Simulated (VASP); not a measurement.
# Ag (Fm-3m) in VASP: further runs

The runs below take Ag through relaxation of volume and atoms at fixed shape, single point, with LDA.

Everything below comes from runs of VASP 6.6.1. Logs are shortened: lines on timing, memory, paths and dates and some standing lists are left out, and cuts for length are marked.

## (1) The cell of the first run

It takes space group Fm-3m (No. 225, cubic). Conventional cell: a = 4.086 Å, b = 4.086 Å, c = 4.086 Å, α = 90.00°, β = 90.00°, γ = 90.00°. Within 3.8 Å of Ag (site symmetry m-3m) lie 12 Ag at 2.89 Å.

## (2) Relaxation of volume and atoms at fixed shape, LDA

The input, INCAR:

```
PREC = Accurate
ENCUT = 500
EDIFF = 1E-7
ISMEAR = 1
SIGMA = 0.05
LREAL = False
LASPH = True
NELM = 120
ALGO = Normal
ISIF = 8
LWAVE = False
LCHARG = False
IBRION = 2
NSW = 80
EDIFFG = -0.03
GGA_COMPAT = False
NELMIN = 4
```

The input, KPOINTS:

```
Automatic mesh
0
Gamma
  11 11 11
```

The input, POSCAR:

```
Ag
1.0
    2.8888850000      0.0000000000      0.0000000000
    1.4444425000      2.5018477986      0.0000000000
    1.4444425000      0.8339492662      2.3587647252
Ag
1
Direct
    0.0000000000      0.0000000000      0.0000000000
```

Potentials or basis: VASP PAW LDA potentials, release 64 (Ag).

Command:

```
$ cat potpaw_LDA.64/Ag/POTCAR > POTCAR
$ mpirun -np 1 vasp_std > vasp.out
```

OUTCAR:

```text
PREC = Accurate
   ENCUT = 500
   EDIFF = 1E-7
   ISMEAR = 1
   LREAL = False
   LASPH = True
   NELM = 120
   ISIF = 8
   IBRION = 2
   NSW = 80
   EDIFFG = -0.03
   NELMIN = 4

 ion  position               nearest neighbor table
   1  0.000  0.000  0.000-

  LATTYP: Found a face centered cubic cell.
 ALAT       =     4.0855003471

  Lattice vectors:

 A1 = (   2.8888850000,   0.0000000000,   0.0000000000)
 A2 = (   1.4444425000,   2.5018477986,   0.0000000000)
 A3 = (   1.4444425000,   0.8339492662,   2.3587647252)

Analysis of symmetry for initial positions (statically):
=====================================================================
 Subroutine PRICEL returns:
 Original cell was already a primitive cell.

 Routine SETGRP: Setting up the symmetry group for a
 face centered cubic supercell.

 Subroutine GETGRP returns: Found 48 space group operations
 (whereof 48 operations were pure point group operations)
 out of a pool of 48 trial point group operations.

The static configuration has the point symmetry O_h .

Analysis of symmetry for dynamics (positions and initial velocities):
=====================================================================
 Subroutine PRICEL returns:
 Original cell was already a primitive cell.

 Routine SETGRP: Setting up the symmetry group for a
 face centered cubic supercell.

 Subroutine GETGRP returns: Found 48 space group operations
 (whereof 48 operations were pure point group operations)
 out of a pool of 48 trial point group operations.

The dynamic configuration has the point symmetry O_h .

 Subroutine INISYM returns: Found 48 space group operations
 (whereof 48 operations are pure point group operations),
 and found     1 'primitive' translations

----------------------------------------------------------------------------------------

                                     Primitive cell

  volume of cell :      17.0481

  direct lattice vectors                    reciprocal lattice vectors
     2.888885000  0.000000000  0.000000000     0.346154312 -0.199852285 -0.141316906
     1.444442500  2.501847799  0.000000000     0.000000000  0.399704571 -0.141316906
     1.444442500  0.833949266  2.358764725     0.000000000  0.000000000  0.423950718

  length of vectors
     2.888885000  2.888885000  2.888885000     0.423950718  0.423950718  0.423950718

  position of ions in fractional coordinates (direct lattice)
     0.000000000  0.000000000  0.000000000

  ion indices of the primitive-cell ions
   primitive index   ion index
                 1           1

----------------------------------------------------------------------------------------

 KPOINTS: Automatic mesh

Automatic generation of k-mesh.
 Grid dimensions read from file:
 generate k-points for:   11   11   11

 Generating k-lattice:

  Cartesian coordinates                     Fractional coordinates (reciprocal lattice)
     0.031468574 -0.018168390 -0.012846991     0.090909091  0.000000000 -0.000000000
     0.000000000  0.036336779 -0.012846991     0.000000000  0.090909091  0.000000000
     0.000000000  0.000000000  0.038540974     0.000000000  0.000000000  0.090909091

  Length of vectors
     0.038540974  0.038540974  0.038540974

  Shift w.r.t. Gamma in fractional coordinates (k-lattice)
     0.000000000  0.000000000  0.000000000

 Subroutine IBZKPT returns following result:
 ===========================================

 Found     56 irreducible k-points:

 Following reciprocal coordinates:
            Coordinates               Weight
  0.000000  0.000000  0.000000      1.000000
  0.090909 -0.000000  0.000000      8.000000
  0.181818  0.000000  0.000000      8.000000
  0.272727  0.000000  0.000000      8.000000
  0.363636 -0.000000  0.000000      8.000000
  0.454545  0.000000  0.000000      8.000000
[... 16 lines left out ...]
 -0.272727  0.181818 -0.000000     24.000000
 -0.181818  0.181818 -0.000000     12.000000
 [... further k-points ...]
   k-points           NKPTS =     56   k-points in BZ     NKDIM =     56   number of bands    NBANDS=      9
   number of dos      NEDOS =    301   number of ions     NIONS =      1
   total plane-waves  NPLWV =  13824
   dimension x,y,z NGX =    24 NGY =   24 NGZ =   24
   dimension x,y,z NGXF=    48 NGYF=   48 NGZF=   48
   ions per type =               1
   NGX,Y,Z   is equivalent  to a cutoff of  13.81, 13.81, 13.81 a.u.
   NGXF,Y,Z  is equivalent  to a cutoff of  27.62, 27.62, 27.62 a.u.
 SYSTEM =  unknown system
   PREC   = accura    normal or accurate (medium, high low for compatibility)
   ISTART =      0    job   : 0-new  1-cont  2-samecut
   ICHARG =      2    charge: 1-file 2-atom 10-const
   ISPIN  =      1    spin polarized calculation?
   LNONCOLLINEAR =      F non collinear calculations
   LSORBIT =      F    spin-orbit coupling
   LASPH  =      T    aspherical Exc in radial PAW
   ENCUT  =  500.0 eV  36.75 Ry    6.06 a.u.   5.27  5.27  5.27*2*pi/ulx,y,z
   NELM   =    120;   NELMIN=  4; NELMDL= -5     # of ELM steps
   EDIFF  = 0.1E-06   stopping-criterion for ELM
   LREAL  =      F    real-space projection
   EDIFFG = -.3E-01   stopping-criterion for IOM
   NSW    =     80    number of steps for IOM
   IBRION =      2    ionic relax: 0-MD 1-quasi-New 2-CG
   NFREE  =      1    steps in history (QN), initial steepest desc. (CG)
   ISIF   =      8    stress and relaxation
   ISYM   =      2    0-nonsym 1-usesym 2-fastsym
   POTIM  = 0.5000    time-step for ionic-motion
   TEBEG  =    0.0;   TEEND  =   0.0 temperature during run
   PSTRESS=    0.0 pullay stress
   NELECT =      11.0000    total number of electrons
   NUPDOWN=      -1.0000    fix difference up-down
   EMIN   =  10.00;   EMAX   =-10.00  energy-range for DOS
   EFERMI =   0.00;   METHOD = LEGACY
   ISMEAR =     1;   SIGMA  =   0.05  broadening in eV -4-tet -1-fermi 0-gaus
   EFERMI_NEDOS =   21; number of points for ismear=-14 and -15
   IALGO  =     38    algorithm
   IMIX   =      4    mixing-type and parameters
     AMIX     =   0.40;   BMIX     =  1.00
     AMIX_MAG =   1.60;   BMIX_MAG =  1.00
  volume/ion in A,a.u.               =      17.05       115.05
  Fermi-wavevector in a.u.,A,eV,Ry     =   1.414644  2.673289 27.228216  2.001217
  Thomas-Fermi vector in A             =   2.536165
   LORBIT       =      0    0 simple, 1 ext, 2 COOP (PROOUT), +10 PAW based schemes
   GGA     = CA    functional components
   LHFCALC =     F    Hartree Fock is set to
   AEXX    =    0.0000 exact exchange contribution
   IVDW    =     0    specifies the selected vdW correction
   LEPSILON=     F    determine dielectric tensor
   LRPA    =     F    only Hartree local field effects (RPA)
 conjugate gradient relaxation of ions
 non-spin polarized calculation
 Methfessel and Paxton  Order N= 1 SIGMA  =   0.05
  energy-cutoff  :      500.00
  volume of cell :       17.05
 maximum number of plane-waves:       444
 NGX is ok and might be reduce to    24

--------------------------------------- Ionic step        1  -------------------------------------------

 number of electron      10.9999999 magnetization

 Free energy of the ion-electron system (eV)
  ---------------------------------------------------
  ext. energy  EPLUGINS =         0.00000000
  ---------------------------------------------------
  free energy    TOTEN  =        -3.76069110 eV

  energy without entropy =       -3.76069525  energy(sigma->0) =       -3.76069248

------------------------ aborting loop because EDIFF is reached ----------------------------------------

  FORCE on cell =-STRESS in cart. coord.  units (eV):
  Direction    XX          YY          ZZ          XY          YZ          ZX
  --------------------------------------------------------------------------------------
  -------------------------------------------------------------------------------------
  Total       -0.8030661     -0.8030661     -0.8030661     -0.0000000     -0.0000000     -0.0000000
  in kB      -75.4720484    -75.4720484    -75.4720484     -0.0000000     -0.0000000     -0.0000000
  external PRESSURE =     -75.4720484 kB  Pullay stress =       0.0000000 kB

 VOLUME and BASIS-vectors are now :
 -----------------------------------------------------------------------------
  energy-cutoff  :      500.00
  volume of cell :       17.05
      direct lattice vectors                 reciprocal lattice vectors
     2.888885000  0.000000000  0.000000000     0.346154312 -0.199852285 -0.141316906
     1.444442500  2.501847799  0.000000000     0.000000000  0.399704571 -0.141316906
     1.444442500  0.833949266  2.358764725     0.000000000  0.000000000  0.423950718

 POSITION                                       TOTAL-FORCE (eV/Angst)
 -----------------------------------------------------------------------------------
      0.00000      0.00000      0.00000        -0.000000     -0.000000      0.000000
 -----------------------------------------------------------------------------------
    total drift:                                0.000000     -0.000000     -0.000000

  FREE ENERGIE OF THE ION-ELECTRON SYSTEM (eV)
  ---------------------------------------------------
  free  energy   TOTEN  =        -3.7606910983 eV

  energy  without entropy=       -3.7606952475  energy(sigma->0) =       -3.76069248

--------------------------------------- Ionic step        2  -------------------------------------------

 number of electron      10.9999998 magnetization

 E-fermi :  10.0253     XC(G=0): -13.2961

 val. band max:        9.9776250110   @ k =  -0.4545   0.0909  -0.0000
 cond. band min:      10.1703996760   @ k =   0.4545   0.3636   0.0000
 fundamental gap:      0.1927746649
 Fermi energy:        10.0253001109

 k-point     1 :       0.0000    0.0000    0.0000
  band No.  band energies     occupation
      1       1.1877      2.00000
      2       4.6803      2.00000
      3       4.6803      2.00000
      4       4.6803      2.00000
      5       5.9784      2.00000
      6       5.9784      2.00000
      7      26.1457      0.00000
      8      30.3668      0.00000
      9      30.3668      0.00000

 k-point     2 :       0.0909   -0.0000    0.0000
  band No.  band energies     occupation
      1       1.4693      2.00000
      2       4.6079      2.00000
      3       4.7638      2.00000
      4       4.7638      2.00000
      5       5.9462      2.00000
      6       5.9462      2.00000
      7      26.2683      0.00000
      8      28.5585      0.00000
      9      30.5814      0.00000
[... 286 lines left out ...]
 POSITION                                       TOTAL-FORCE (eV/Angst)
 -----------------------------------------------------------------------------------
      4.16545      2.40492      0.00000         0.000000      0.000000      0.000000
 -----------------------------------------------------------------------------------
    total drift:                               -0.000000     -0.000000     -0.000000

  FREE ENERGIE OF THE ION-ELECTRON SYSTEM (eV)
  ---------------------------------------------------
  free  energy   TOTEN  =        -3.7660342657 eV

  energy  without entropy=       -3.7661256760  energy(sigma->0) =       -3.76606474

--------------------------------------- Ionic step        3  -------------------------------------------

 number of electron      11.0000002 magnetization

 Free energy of the ion-electron system (eV)
  ---------------------------------------------------
  ext. energy  EPLUGINS =         0.00000000
  ---------------------------------------------------
  free energy    TOTEN  =        -3.78773974 eV

  energy without entropy =       -3.78781228  energy(sigma->0) =       -3.78776392

 E-fermi :   9.2899     XC(G=0): -12.9672

 val. band max:        9.1922710227   @ k =  -0.4545   0.0909  -0.0000
 cond. band min:       9.3295751498   @ k =   0.4545   0.3636   0.0000
 fundamental gap:      0.1373041271
 Fermi energy:         9.2898806160

 k-point     1 :       0.0000    0.0000    0.0000
  band No.  band energies     occupation
      1       0.7704      2.00000
      2       4.0579      2.00000
      3       4.0579      2.00000
      4       4.0579      2.00000
      5       5.2383      2.00000
      6       5.2383      2.00000
      7      25.2241      0.00000
      8      29.1149      0.00000
      9      29.1149      0.00000

 k-point     2 :       0.0909   -0.0000    0.0000
  band No.  band energies     occupation
      1       1.0397      2.00000
      2       3.9935      2.00000
      3       4.1345      2.00000
      4       4.1345      2.00000
      5       5.2099      2.00000
      6       5.2099      2.00000
      7      25.2777      0.00000
      8      27.3248      0.00000
      9      29.2771      0.00000
[... 286 lines left out ...]
 POSITION                                       TOTAL-FORCE (eV/Angst)
 -----------------------------------------------------------------------------------
      0.00000      0.00000      0.00000        -0.000000      0.000000      0.000000
 -----------------------------------------------------------------------------------
    total drift:                               -0.000000     -0.000000      0.000000

  FREE ENERGIE OF THE ION-ELECTRON SYSTEM (eV)
  ---------------------------------------------------
  free  energy   TOTEN  =        -3.7877397351 eV

  energy  without entropy=       -3.7878122778  energy(sigma->0) =       -3.78776392

 reached required accuracy - stopping structural energy minimisation
```

It took 15 s on 1 thread of Intel Xeon (Emerald Rapids), shared host; peak memory 0.14 GiB.

What came out:

```
Free energy                           : -3.7877 eV
Relaxed volume                        : 15.99 Å³/atom
Relaxed cell                          : a = 2.828 Å, b = 2.828 Å, c = 2.828 Å, α = 60.00°, β = 60.00°, γ = 60.00°
Space group after relaxing (to 0.1 Å) : Fm-3m (No. 225)
Energy gained by relaxing             : 27.0 meV/atom
Ionic steps                           : 3
Pressure after relaxing               : -0.1 GPa
Band gap on the k mesh                : zero (an odd number of electrons rules out a gap without spin polarisation)
```

The path:
| step | energy change (eV) | largest force (eV/Å) | pressure (GPa) | volume (Å³) |
| --- | --- | --- | --- | --- |
| 1 | 0.0000 | 0.0000 | -7.55 | 17.05 |
| 2 | -0.0053 | 0.0000 | 8.82 | 15.14 |
| 3 | -0.0270 | 0.0000 | -0.07 | 15.99 |

Final structure:
```cif
data_structure
_symmetry_space_group_name_H-M 'P 1'
_symmetry_Int_Tables_number 1
_cell_length_a 2.8277
_cell_length_b 2.8277
_cell_length_c 2.8277
_cell_angle_alpha 60.000
_cell_angle_beta 60.000
_cell_angle_gamma 60.000
_cell_volume 15.99
loop_
_atom_site_label
_atom_site_type_symbol
_atom_site_fract_x
_atom_site_fract_y
_atom_site_fract_z
_atom_site_occupancy
Ag1 Ag 0.00000 0.00000 0.00000 1
```

LDA usually gives volumes a few per cent too small. Zero-point motion and thermal expansion aren't in these numbers.

## (3) Single point, LDA

This run uses another cell than the first one, of 15.97 Å³/atom.

The input, INCAR:

```
SYSTEM = Ag
PREC = Accurate
ENCUT = 500
EDIFF = 1E-6
ISMEAR = 1
SIGMA = 0.05
LREAL = .FALSE.
LASPH = .TRUE.
NELM = 120
ALGO = Normal
ISIF = 2
LWAVE = .FALSE.
LCHARG = .TRUE.
GGA = CA
LELF = .TRUE.
LVHAR = .TRUE.
NBANDS = 12
GGA_COMPAT = .FALSE.
```

The input, KPOINTS:

```
regular mesh
0
G
  11 11 11
  0 0 0
```

The input, POSCAR:

```
Ag
1.0
    2.8263780015      0.0000000000      0.0000000000
    1.4131890007      2.4477151500      0.0000000000
    1.4131890007      0.8159050500      2.3077279746
Ag
1
Direct
    0.0000000000      0.0000000000      0.0000000000
```

Potentials or basis: VASP PAW LDA potentials, release 64 (Ag).

Command:

```
$ cat potpaw_LDA.64/Ag/POTCAR > POTCAR
$ mpirun -np 1 vasp_std > vasp.out
```

Run time: 7.8 s. Hardware: 1 thread of Intel Xeon 8481C, shared host; peak memory 0.13 GiB.

The run converged. Its results:

| Quantity | Value |
| --- | --- |
| Free energy | -3.7873 eV |
| Pressure | 0.2 GPa |
| Band gap on the k mesh | zero (an odd number of electrons rules out a gap without spin polarisation) |

Levels at points of the mesh, in eV from the Fermi level:
| k point | band 2 | band 3 | band 4 | band 5 | band 6 | band 7 | band 8 | band 9 | band 10 | band 11 |
| --- | --- | --- | --- | --- | --- | --- | --- | --- | --- | --- |
| (0.00, 0.00, 0.00) | -5.24 | -5.24 | -5.24 | -4.05 | -4.05 | 15.94 | 19.84 | 19.84 | 19.84 | 25.03 |

The gap in the log of VASP goes by the Fermi energy; the results here count the filled bands.